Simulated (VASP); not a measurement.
Write the native input for VASP 6.6.1 that does the following.

| Property | Result |
| --- | --- |
| Task | single point |
| Functional | PBE |
| Potentials or basis | VASP PAW PBE potentials, release 64 (Al, Cu) |
| Cutoff | 520 eV |
| k mesh | 12 × 12 × 10 |
| Occupations | gaussian, width 0.1 eV |
| Spin | no spin polarisation |
| Dipole correction | no |
| Further INCAR settings | ALGO = Fast; EDIFF = 1e-07; NBANDS = 26 |

The structure of Al2Cu lies in POSCAR:

```
Al2Cu
1.0
    5.4674221911      0.0000000000      0.0000000000
   -2.7337110956      4.7349265107      0.0000000000
    0.0000000000      0.0000000000      4.0275343520
Al Cu
4 2
Direct
    0.5000000000      0.0000000000      0.5000000000
    0.0000000000      0.5000000000      0.5000000000
    0.5000000000      0.5000000000      0.5000000000
    0.0000000000      0.0000000000      0.5000000000
    0.3333333333      0.6666666667      0.0000000000
    0.6666666667      0.3333333333      0.0000000000
```

The cell was generated, and may not be a known phase.

These files were run (other wordings do the same):

INCAR

```
SYSTEM = Al2Cu
PREC = Accurate
ENCUT = 520
EDIFF = 1E-7
ISMEAR = 0
SIGMA = 0.1
LREAL = .FALSE.
LASPH = .TRUE.
NELM = 60
ALGO = Fast
ISIF = 2
LWAVE = .FALSE.
LCHARG = .FALSE.
GGA = PE
NBANDS = 26
```

KPOINTS

```
Automatic mesh
0
G
  12 12 10
  0 0 0
```

Potentials or basis: VASP PAW PBE potentials, release 64 (Al, Cu).

The run is started by

```bash
$ cat potpaw_PBE.64/Al/POTCAR potpaw_PBE.64/Cu/POTCAR > POTCAR
$ mpirun -np 1 vasp_std > vasp.out
```

Results of the run:

* Pressure: 0.1 GPa
* Band gap on the k mesh: zero (bands 17 and 18 overlap by 3.28 eV)

It took 8.7 min on 1 thread of Intel(R) Xeon(R) Platinum 8259CL CPU @ 2.50GHz (Skylake/Cascade Lake) (shared host), peak memory 0.4 GiB.
